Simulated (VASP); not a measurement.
A run of VASP 6.6.1 is set up as follows.

The input POSCAR:

```
NbH
1.0
   -1.6069640000      1.6069640000      1.9843010000
    1.6069640000     -1.6069640000      1.9843010000
    1.6069640000      1.6069640000     -1.9843010000
Nb H
1 1
Direct
    0.0000000000      0.0000000000      0.0000000000
    0.5000000000      0.5000000000      0.0000000000
```

INCAR.step1

```
ALGO = Normal ; EDIFF = 1E-5
EDIFFG = -0.005 ; ENCUT = 550
GGA = PE ; GGA_COMPAT = False
IBRION = 2 ; ISIF = 3
ISMEAR = -1 ; LASPH = True
LCHARG = False ; LREAL = False
LWAVE = True ; NELM = 120
NELMIN = 4 ; NSW = 100
PREC = Accurate ; SIGMA = 0.15
```

INCAR.step2

```
ALGO = Normal ; EDIFF = 1E-7
EDIFFG = -0.03 ; ENCUT = 550
GGA_COMPAT = False ; IBRION = 2
ISIF = 3 ; ISMEAR = -1
ISTART = 1 ; IVDW = 13
LASPH = True ; LCHARG = False
LMIXTAU = True ; LREAL = False
LWAVE = False ; METAGGA = R2SCAN
NELM = 120 ; NELMIN = 4
NSW = 80 ; PREC = Accurate
SIGMA = 0.15 ; VDW_A1 = 0.51559235
VDW_A2 = 5.77342911 ; VDW_S6 = 1.0
VDW_S8 = 0.6018749
```

The input KPOINTS:

```
k-points
0
Gamma
  12 12 12
```

Potentials or basis: VASP PAW PBE potentials, release 64 (Nb_sv, H).

The run is started by

```sh
$ cat potpaw_PBE.64/Nb_sv/POTCAR potpaw_PBE.64/H/POTCAR > POTCAR
$ cp INCAR.step1 INCAR
$ mpirun -np 1 vasp_std > vasp.out
$ cp INCAR.step2 INCAR
$ mpirun -np 1 vasp_std > vasp.out
```

Problem. What does it give for the space group after relaxing (to 0.1 Å)?

Solution. I4/mmm (No. 139).

Problem. Estimate the relaxed cell.

Solution. a = 2.992 Å, b = 2.992 Å, c = 2.992 Å, α = 115.58°, β = 115.58°, γ = 97.85°.

Problem. Predict the relaxed volume.

Solution. 10.00 Å³/atom.

Problem. What does it give for the dispersion energy per atom?

Solution. -0.099 eV.

Stress tensor (GPa, compression positive):
```
 0.19  0.00  0.00
 0.00  0.19  0.00
 0.00  0.00 -0.32
```

Caveat: the PAW data sets were made with another functional, which shifts forces and pressure a little.

Time and hardware: the r2SCAN+D4 cell relaxation behind this (2 atoms in its input) took 7.1 min of wall time on one MPI rank of AMD EPYC 9R45 (Zen 5). The host was shared with other jobs, which can slow a run.
